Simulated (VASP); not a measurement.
NdAu:

```
CELL_PARAMETERS angstrom
3.65900 0.00000 0.00000
0.00000 3.65900 0.00000
0.00000 0.00000 3.65900
ATOMIC_POSITIONS crystal
Nd 0.50000 0.50000 0.50000
Au 0.00000 0.00000 0.00000
```

Base run:

* Program: VASP 6.6.1
* Functional: PBEsol
* Potentials or basis: VASP PAW PBE potentials, release 64 (Nd, Au)
* Cutoff: 600 eV
* k mesh: 5 × 5 × 5
* Occupations: gaussian, width 0.05 eV
* Spin: collinear spin, ferromagnetic start
* Starting moments: [3.0, 0.0] μB

Its results: pressure -0.6 GPa; net moment 3.83 μB per cell; site moments Nd +3.25; Au +0.03 μB.

Question: The run is repeated on the same cell with these changes: k mesh from 5 × 5 × 5 to 3 × 3 × 3. What comes out?

Answer: Pressure -0.2 GPa; net moment 4.77 μB per cell; site moments Nd +3.49; Au +0.20 μB.

Caveats: some runs use coarse meshes; the magnetic or orbital state may not be the lowest; the PAW data sets were made with another functional, which shifts forces and pressure a little.

Run times: of two timed runs behind this (PBEsol single point; inputs of 2 atoms), the shorter took 55 s of wall time and the longer 93 s, on one MPI rank of Intel Xeon 8481C. Launch command: `mpirun -np 1 vasp_std > vasp.out`. The hosts were shared with other jobs, which can slow a run.
